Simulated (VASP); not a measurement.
# Cr (Im-3m) in VASP: a series of runs

Cr is run at these levels: PBEsol; tasks: single point.

Everything below comes from runs of VASP 6.6.1. Logs are shortened: lines on timing, memory, paths and dates and some standing lists are left out, and cuts for length are marked.

## (1) The cell of the first run

The structure is cubic, space group Im-3m (No. 229). The conventional cell has a = 2.801 Å, b = 2.801 Å, c = 2.801 Å, α = 90.00°, β = 90.00°, γ = 90.00°. Within 3.2 Å of Cr (site symmetry m-3m) lie 14 Cr at 2.43 to 2.80 Å.

## (2) Single point, PBEsol

Input file INCAR:

```
SYSTEM = Cr
PREC = Accurate ; ENCUT = 520
EDIFF = 1E-7 ; ISMEAR = 0
SIGMA = 0.1 ; LREAL = .False.
LASPH = .True. ; NELM = 80
ALGO = Fast ; ISIF = 2
LWAVE = .False. ; LCHARG = .False.
GGA = PS ; NBANDS = 12
```

Input file KPOINTS:

```
regular mesh
0
Gamma
  20 20 20
  0 0 0
```

Input file POSCAR:

```
Cr
1.0
   -1.4006023770      1.4006023770      1.4006023770
    1.4006023770     -1.4006023770      1.4006023770
    1.4006023770      1.4006023770     -1.4006023770
Cr
1
Direct
    0.0000000000      0.0000000000      0.0000000000
```

Potentials or basis: VASP PAW PBE potentials, release 64 (Cr_pv).

Launch:

```
cat potpaw_PBE.64/Cr_pv/POTCAR > POTCAR
mpirun -np 1 vasp_std > vasp.out
```

OUTCAR:

```text
SYSTEM = Cr
   PREC = Accurate
   ENCUT = 520
   EDIFF = 1E-7
   ISMEAR = 0
   LREAL = .False.
   LASPH = .True.
   NELM = 80
   ISIF = 2
   GGA = PS

 ion  position               nearest neighbor table
   1  0.000  0.000  0.000-

  LATTYP: Found a body centered cubic cell.
 ALAT       =     2.8012047540

  Lattice vectors:

 A1 = (  -1.4006023770,   1.4006023770,   1.4006023770)
 A2 = (   1.4006023770,  -1.4006023770,   1.4006023770)
 A3 = (   1.4006023770,   1.4006023770,  -1.4006023770)

Analysis of symmetry for initial positions (statically):
=====================================================================
 Subroutine PRICEL returns:
 Original cell was already a primitive cell.

 Routine SETGRP: Setting up the symmetry group for a
 body centered cubic supercell.

 Subroutine GETGRP returns: Found 48 space group operations
 (whereof 48 operations were pure point group operations)
 out of a pool of 48 trial point group operations.

The static configuration has the point symmetry O_h .

Analysis of symmetry for dynamics (positions and initial velocities):
=====================================================================
 Subroutine PRICEL returns:
 Original cell was already a primitive cell.

 Routine SETGRP: Setting up the symmetry group for a
 body centered cubic supercell.

 Subroutine GETGRP returns: Found 48 space group operations
 (whereof 48 operations were pure point group operations)
 out of a pool of 48 trial point group operations.

The dynamic configuration has the point symmetry O_h .

 Subroutine INISYM returns: Found 48 space group operations
 (whereof 48 operations are pure point group operations),
 and found     1 'primitive' translations

----------------------------------------------------------------------------------------

                                     Primitive cell

  volume of cell :      10.9902

  direct lattice vectors                    reciprocal lattice vectors
    -1.400602377  1.400602377  1.400602377     0.000000000  0.356989256  0.356989256
     1.400602377 -1.400602377  1.400602377     0.356989256  0.000000000  0.356989256
     1.400602377  1.400602377 -1.400602377     0.356989256  0.356989256  0.000000000

  length of vectors
     2.425914478  2.425914478  2.425914478     0.504859047  0.504859047  0.504859047

  position of ions in fractional coordinates (direct lattice)
     0.000000000  0.000000000  0.000000000

  ion indices of the primitive-cell ions
   primitive index   ion index
                 1           1

----------------------------------------------------------------------------------------

 KPOINTS: regular mesh

Automatic generation of k-mesh.
 Grid dimensions read from file:
 generate k-points for:   20   20   20

 Generating k-lattice:

  Cartesian coordinates                     Fractional coordinates (reciprocal lattice)
     0.000000000  0.017849463  0.017849463     0.050000000  0.000000000  0.000000000
     0.017849463  0.000000000  0.017849463     0.000000000  0.050000000  0.000000000
     0.017849463  0.017849463  0.000000000     0.000000000  0.000000000  0.050000000

  Length of vectors
     0.025242952  0.025242952  0.025242952

  Shift w.r.t. Gamma in fractional coordinates (k-lattice)
     0.000000000  0.000000000  0.000000000

 Subroutine IBZKPT returns following result:
 ===========================================

 Found    256 irreducible k-points:

 Following reciprocal coordinates:
            Coordinates               Weight
  0.000000  0.000000  0.000000      1.000000
  0.050000  0.000000  0.000000     12.000000
  0.100000  0.000000  0.000000     12.000000
  0.150000  0.000000  0.000000     12.000000
  0.200000  0.000000  0.000000     12.000000
  0.250000  0.000000  0.000000     12.000000
[... 16 lines left out ...]
  0.200000  0.100000  0.000000     48.000000
  0.250000  0.100000  0.000000     48.000000
 [... further k-points ...]
   k-points           NKPTS =    256   k-points in BZ     NKDIM =    256   number of bands    NBANDS=     12
   number of dos      NEDOS =    301   number of ions     NIONS =      1
   total plane-waves  NPLWV =   5832
   dimension x,y,z NGX =    18 NGY =   18 NGZ =   18
   dimension x,y,z NGXF=    36 NGYF=   36 NGZF=   36
   ions per type =               1
   NGX,Y,Z   is equivalent  to a cutoff of  12.34, 12.34, 12.34 a.u.
   NGXF,Y,Z  is equivalent  to a cutoff of  24.67, 24.67, 24.67 a.u.
 SYSTEM =  Cr
   PREC   = accura    normal or accurate (medium, high low for compatibility)
   ISTART =      0    job   : 0-new  1-cont  2-samecut
   ICHARG =      2    charge: 1-file 2-atom 10-const
   ISPIN  =      1    spin polarized calculation?
   LNONCOLLINEAR =      F non collinear calculations
   LSORBIT =      F    spin-orbit coupling
   LASPH  =      T    aspherical Exc in radial PAW
   ENCUT  =  520.0 eV  38.22 Ry    6.18 a.u.   4.51  4.51  4.51*2*pi/ulx,y,z
   NELM   =     80;   NELMIN=  2; NELMDL= -5     # of ELM steps
   EDIFF  = 0.1E-06   stopping-criterion for ELM
   LREAL  =      F    real-space projection
   EDIFFG = 0.1E-05   stopping-criterion for IOM
   NSW    =      0    number of steps for IOM
   IBRION =     -1    ionic relax: 0-MD 1-quasi-New 2-CG
   NFREE  =      0    steps in history (QN), initial steepest desc. (CG)
   ISIF   =      2    stress and relaxation
   ISYM   =      2    0-nonsym 1-usesym 2-fastsym
   POTIM  = 0.5000    time-step for ionic-motion
   TEBEG  =    0.0;   TEEND  =   0.0 temperature during run
   PSTRESS=    0.0 pullay stress
   NELECT =      12.0000    total number of electrons
   NUPDOWN=      -1.0000    fix difference up-down
   EMIN   =  10.00;   EMAX   =-10.00  energy-range for DOS
   EFERMI =   0.00;   METHOD = LEGACY
   ISMEAR =     0;   SIGMA  =   0.10  broadening in eV -4-tet -1-fermi 0-gaus
   EFERMI_NEDOS =   21; number of points for ismear=-14 and -15
   IALGO  =     68    algorithm
   IMIX   =      4    mixing-type and parameters
     AMIX     =   0.40;   BMIX     =  1.00
     AMIX_MAG =   1.60;   BMIX_MAG =  1.00
  volume/ion in A,a.u.               =      10.99        74.17
  Fermi-wavevector in a.u.,A,eV,Ry     =   1.685778  3.185659 38.665684  2.841848
  Thomas-Fermi vector in A             =   2.768561
   LORBIT       =      0    0 simple, 1 ext, 2 COOP (PROOUT), +10 PAW based schemes
   GGA     = PS    functional components
   LHFCALC =     F    Hartree Fock is set to
   AEXX    =    0.0000 exact exchange contribution
   IVDW    =     0    specifies the selected vdW correction
   LEPSILON=     F    determine dielectric tensor
   LRPA    =     F    only Hartree local field effects (RPA)
 non-spin polarized calculation
 RMM-DIIS sequential band-by-band and
 Gauss-broadening in eV      SIGMA  =   0.10
  energy-cutoff  :      520.00
  volume of cell :       10.99
 maximum number of plane-waves:       321
   NGX =  9   NGY =  9   NGZ =  9

 number of electron      12.0000013 magnetization

 Free energy of the ion-electron system (eV)
  ---------------------------------------------------
  ext. energy  EPLUGINS =         0.00000000
  ---------------------------------------------------
  free energy    TOTEN  =       -10.24411440 eV

  energy without entropy =      -10.24091442  energy(sigma->0) =      -10.24251441

 E-fermi :  11.5668     XC(G=0): -14.1287

 val. band max:       11.5623907354   @ k =   0.1000   0.0500   0.0500
 cond. band min:      11.5925933001   @ k =   0.1500   0.0500  -0.0000
 fundamental gap:      0.0302025647
 Fermi energy:        11.5667676479

 k-point     1 :       0.0000    0.0000    0.0000
  band No.  band energies     occupation
      1     -30.9609      2.00000
      2     -30.9609      2.00000
      3     -30.9609      2.00000
      4       3.4891      2.00000
      5      10.5727      2.00000
      6      10.5727      2.00000
      7      10.5727      2.00000
      8      12.7357      0.00000
      9      12.7357      0.00000
     10      18.6663      0.00000
     11      34.2226      0.00000
     12      34.2226      0.00000

 k-point     2 :       0.0500    0.0000    0.0000
  band No.  band energies     occupation
      1     -30.9889      2.00000
      2     -30.9694      2.00000
      3     -30.9611      2.00000
      4       3.6048      2.00000
      5      10.5262      2.00000
      6      10.5654      2.00000
      7      10.6530      2.00000
      8      12.6822      0.00000
      9      12.7388      0.00000
     10      18.6662      0.00000
     11      33.9911      0.00000
     12      34.2055      0.00000

 k-point     3 :       0.1000    0.0000    0.0000
  band No.  band energies     occupation
      1     -31.0696      2.00000
      2     -30.9938      2.00000
      3     -30.9617      2.00000
      4       3.9430      2.00000
      5      10.3934      2.00000
      6      10.5325      2.00000
      7      10.8896      2.00000
      8      12.5512      0.00000
      9      12.7495      0.00000
     10      18.6662      0.00000
     11      33.3105      0.00000
     12      34.0713      0.00000
[... 286 lines left out ...]
 k-point    23 :       0.2000    0.1000    0.0000
  band No.  band energies     occupation
      1     -31.5483      2.00000
      2     -31.1352      2.00000
      3     -30.9998      2.00000
      4       6.1456      2.00000
      5       9.6868      2.00000
      6       9.9676      2.00000
      7      12.2392      0.00000
      8      12.7115      0.00000
      9      13.0107      0.00000
     10      18.6660      0.00000
     11      29.0748      0.00000
     12      31.1194      0.00000

 k-point    24 :       0.2500    0.1000    0.0000
  band No.  band energies     occupation
      1     -31.6940      2.00000
      2     -31.1954      2.00000
      3     -31.0028      2.00000
      4       6.7415      2.00000
      5       9.4408      2.00000
      6      10.0276      2.00000
      7      12.3452      0.00000
      8      13.0494      0.00000
      9      13.4476      0.00000
     10      18.6659      0.00000
     11      27.2615      0.00000
     12      30.2568      0.00000

 [... further k-points ...]

------------------------ aborting loop because EDIFF is reached ----------------------------------------

  FORCE on cell =-STRESS in cart. coord.  units (eV):
  Direction    XX          YY          ZZ          XY          YZ          ZX
  --------------------------------------------------------------------------------------
  -------------------------------------------------------------------------------------
  Total        0.2379566      0.2379566      0.2379566      0.0000000      0.0000000     -0.0000000
  in kB       34.6899633     34.6899633     34.6899633      0.0000000      0.0000000     -0.0000000
  external PRESSURE =      34.6899633 kB  Pullay stress =       0.0000000 kB

 VOLUME and BASIS-vectors are now :
 -----------------------------------------------------------------------------
  energy-cutoff  :      520.00
  volume of cell :       10.99
      direct lattice vectors                 reciprocal lattice vectors
    -1.400602377  1.400602377  1.400602377     0.000000000  0.356989256  0.356989256
     1.400602377 -1.400602377  1.400602377     0.356989256  0.000000000  0.356989256
     1.400602377  1.400602377 -1.400602377     0.356989256  0.356989256  0.000000000

 POSITION                                       TOTAL-FORCE (eV/Angst)
 -----------------------------------------------------------------------------------
      0.00000      0.00000      0.00000        -0.000000      0.000000      0.000000
 -----------------------------------------------------------------------------------
    total drift:                                0.000000      0.000000     -0.000000

  FREE ENERGIE OF THE ION-ELECTRON SYSTEM (eV)
  ---------------------------------------------------
  free  energy   TOTEN  =       -10.2441144001 eV

  energy  without entropy=      -10.2409144168  energy(sigma->0) =      -10.24251441
```

Run time: 52 s. Hardware: 1 thread of Intel Xeon 8259CL, shared host; peak memory 0.15 GiB.

What came out:

```yaml
Free_energy: -10.2441 eV
Pressure: 3.5 GPa
Band_gap_on_the_k_mesh: zero (bands 6 and 7 overlap by 3.62 eV)
```

Caveat: the cell stands under pressure; an empty level that is flat over the whole mesh can mark a ghost state of the potentials, or a narrow d or f band; the PAW data sets were made with another functional, which shifts forces and pressure a little; the run has no spin polarisation. Spin polarisation is off, so any magnetic state and its effect on volume and gap are missing.

## (3) Single point, PBEsol

This run uses another cell than the first one, of 11.18 Å³/atom.

Input file INCAR:

```
SYSTEM = Cr
ALGO = Normal
EDIFF = 1E-6
ENCUT = 520
GGA = PS
ISIF = 2
ISMEAR = 0
LASPH = .TRUE.
LCHARG = .TRUE.
LELF = .TRUE.
LREAL = .FALSE.
LVHAR = .TRUE.
LWAVE = .FALSE.
NBANDS = 12
NELM = 80
PREC = Accurate
SIGMA = 0.1
```

Input file KPOINTS:

```
k-points
0
G
  20 20 20
  0 0 0
```

Input file POSCAR:

```
Cr
1.0
   -1.4087533807      1.4087533807      1.4087533807
    1.4087533807     -1.4087533807      1.4087533807
    1.4087533807      1.4087533807     -1.4087533807
Cr
1
Direct
    0.0000000000      0.0000000000      0.0000000000
```

Potentials or basis: VASP PAW PBE potentials, release 64 (Cr_pv).

Launch:

```
cat potpaw_PBE.64/Cr_pv/POTCAR > POTCAR
mpirun -np 1 vasp_std > vasp.out
```

It took 46 s on 1 thread of Intel Xeon 8259CL, shared host; peak memory 0.14 GiB.

Results (log left out):

- Free energy: -10.2453 eV
- Pressure: -1.6 GPa
- Band gap on the k mesh: zero (bands 6 and 7 overlap by 3.53 eV)

Levels at points of the mesh, in eV from the Fermi level:
| k point | band 2 | band 3 | band 4 | band 5 | band 6 | band 7 | band 8 | band 9 | band 10 | band 11 |
| --- | --- | --- | --- | --- | --- | --- | --- | --- | --- | --- |
| (0.00, 0.00, 0.00) | -42.55 | -42.55 | -8.02 | -0.97 | -0.97 | -0.97 | 1.14 | 1.14 | 7.09 | 22.52 |
| (0.50, 0.00, 0.00) | -42.87 | -42.56 | -4.64 | -2.59 | 1.16 | 1.17 | 1.51 | 2.98 | 7.09 | 10.29 |
| (0.50, 0.50, 0.50) | -43.25 | -43.25 | -4.57 | -4.57 | 2.57 | 2.57 | 2.57 | 7.09 | 10.85 | 10.85 |

Caveat: an empty level that is flat over the whole mesh can mark a ghost state of the potentials, or a narrow d or f band; the PAW data sets were made with another functional, which shifts forces and pressure a little; the run has no spin polarisation.

## (4) Single point, PBEsol

This run uses another cell than the first one, of 11.10 Å³/atom.

Input file INCAR:

```
SYSTEM = Cr
PREC     = Accurate       ! precision mode
ENCUT    = 520            ! plane-wave cutoff, eV
EDIFF    = 1E-6           ! SCF threshold, eV
ISMEAR   = 0              ! smearing method
SIGMA    = 0.1            ! smearing width, eV
LREAL    = .False.        ! projectors in reciprocal space
LASPH    = .True.         ! aspherical terms in the spheres
NELM     = 60             ! most SCF steps
ALGO     = Normal         ! electronic algorithm
ISIF     = 2              ! what is computed and relaxed
LWAVE    = .False.        ! write WAVECAR
LCHARG   = .False.        ! write CHGCAR
GGA      = PS             ! functional
NBANDS   = 12             ! bands
```

Input file KPOINTS:

```
regular mesh
0
Gamma
  20 20 20
  0 0 0
```

Input file POSCAR:

```
Cr
1.0
   -1.4054158281      1.4054158281      1.4054158281
    1.4054158281     -1.4054158281      1.4054158281
    1.4054158281      1.4054158281     -1.4054158281
Cr
1
Direct
    0.0000000000      0.0000000000      0.0000000000
```

Launch:

```
cat potpaw_PBE.64/Cr_pv/POTCAR > POTCAR
mpirun -np 1 vasp_std > vasp.out
```

Wall time 46 s (1 thread of Intel Xeon 8259CL, shared host); peak memory 0.15 GiB.

The run converged. Its results:

* Free energy: -10.2455 eV
* Pressure: 0.4 GPa
* Band gap on the k mesh: zero (bands 6 and 7 overlap by 3.57 eV)

Levels at points of the mesh, in eV from the Fermi level:
```csv
k point,band 2,band 3,band 4,band 5,band 6,band 7,band 8,band 9,band 10,band 11
"(0.00, 0.00, 0.00)",-42.54,-42.54,-8.04,-0.98,-0.98,-0.98,1.15,1.15,7.09,22.58
"(0.50, 0.00, 0.00)",-42.87,-42.55,-4.67,-2.62,1.17,1.19,1.52,3.01,7.09,10.38
"(0.50, 0.50, 0.50)",-43.26,-43.26,-4.61,-4.61,2.59,2.59,2.59,7.09,10.92,10.92
```

Caveat: the PAW data sets were made with another functional, which shifts forces and pressure a little; the run has no spin polarisation.

## (5) Overview

| cell | gap on the mesh (eV) | pressure (GPa) |
| --- | --- | --- |
| a = 2.426 Å, angles 109.5°, 1 atom | none | 3.5 |
| a = 2.440 Å, angles 109.5°, 1 atom | none | -1.6 |
| a = 2.434 Å, angles 109.5°, 1 atom | none | 0.4 |

Alike in all rows: task single point; level PBEsol; potentials or basis VASP PAW PBE potentials, release 64 (Cr_pv); no spin polarisation; k mesh 20 × 20 × 20; cutoff (eV) 520; smearing gaussian 0.1 eV.

Caveats: the PAW data sets were made with another functional, which shifts forces and pressure a little; the run has no spin polarisation; an empty level that is flat over the whole mesh can mark a ghost state of the potentials, or a narrow d or f band (at least some runs); the cell stands under pressure (at least some runs).

Absolute energies hang on the potentials; compare differences alone.
